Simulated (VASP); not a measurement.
Here is a VASP 6.6.1 calculation.

Contents of INCAR:

```
PREC = Accurate
ENCUT = 600
EDIFF = 1E-6
ISMEAR = -1
SIGMA = 0.08
LREAL = F
LASPH = T
NELM = 80
ALGO = Normal
ISIF = 3
LWAVE = F
LCHARG = F
GGA = PS
IBRION = 2
NSW = 100
EDIFFG = -0.002
```

KPOINTS

```
regular mesh
0
Gamma
  12 12 6
```

POSCAR

```
CdS
1.0
    4.1500000000      0.0000000000      0.0000000000
   -2.0750000000      3.5940054257      0.0000000000
    0.0000000000      0.0000000000      6.7370000000
Cd S
2 2
Direct
    0.3333333333      0.6666666667      0.0000000000
    0.6666666667      0.3333333333      0.5000000000
    0.3333333333      0.6666666667      0.3750000000
    0.6666666667      0.3333333333      0.8750000000
```

Potentials or basis: VASP PAW PBE potentials, release 64 (Cd, S).

Command:

```sh
$ cat potpaw_PBE.64/Cd/POTCAR potpaw_PBE.64/S/POTCAR > POTCAR
$ mpirun -np 1 vasp_std > vasp.out
```

(1) What does it give for the space group after relaxing (to 0.1 Å)?

(2) What does it give for the relaxed volume?

Answers

(1) P6_3mc (No. 186).

(2) 24.85 Å³/atom.

Caveat: the PAW data sets were made with another functional, which shifts forces and pressure a little.

Run time: the PBEsol cell relaxation behind this (4 atoms in its input) took 22 min (wall time) on one MPI rank of Intel Xeon Platinum 8488C (Sapphire Rapids). The host was shared, so the time is rough.
